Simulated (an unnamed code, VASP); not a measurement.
# In4Sb3As in VASP and in the unnamed code

```
In Sb As
1.0
     6.46025    0.00000    0.00000
     0.00000    6.46025    0.00000
     0.00000    0.00000    6.46025
In Sb As
4 3 1
Cartesian
  1.5596 4.9006 1.5596
  1.5596 1.5596 4.9006
  4.9006 4.9006 4.9006
  4.9006 1.5596 1.5596
  0.0000 3.2301 3.2301
  3.2301 3.2301 0.0000
  3.2301 0.0000 3.2301
  0.0000 0.0000 0.0000
```

Alike in both runs: functional PBE; k mesh 6 × 6 × 6; occupations gaussian, width 0.1 eV; no spin polarisation.

The unnamed code relaxed the structure, and its values are those at the end. VASP's run is a single point on that final structure, the one shown.

|  | VASP | unnamed code |
| --- | --- | --- |
| version | VASP 6.6.1 | unnamed code |
| potentials or method | VASP PAW PBE potentials, release 64 (In_d, Sb, As) | scalar-relativistic, plane waves, PAW |
| plane-wave cutoff (eV) | 520 | 420 |
| valence electrons in the cell | 72 | 112 |

```csv
,VASP,unnamed code,unnamed code less VASP
gap on the k mesh at the Fermi level (eV),none,none,-
pressure (GPa),1.2,1.3,0.00
```

A gap of «none» marks a metal or a gap that the smearing closes. VASP's potentials hold 72 valence electrons a cell and the unnamed code's 112, so a difference there can come from the potentials and not from the codes. The unnamed code's warnings: stress scf threshold loose.

Neither program's run includes spin-orbit coupling.

How long it took:

- unnamed code: 28 s of wall time on 4 threads of an Intel Xeon 6975P-C (Granite Rapids), started by `dft run input.yaml --threads 4 --pin off --max-ram 8192MiB --backend cpu --events-out ev --progress --plain --runs-dir out`.

Each time is that of a single run on a host shared with other jobs, which can slow it. The unnamed code's time covers its whole relaxation, of 5 steps. The unnamed code was a development build.
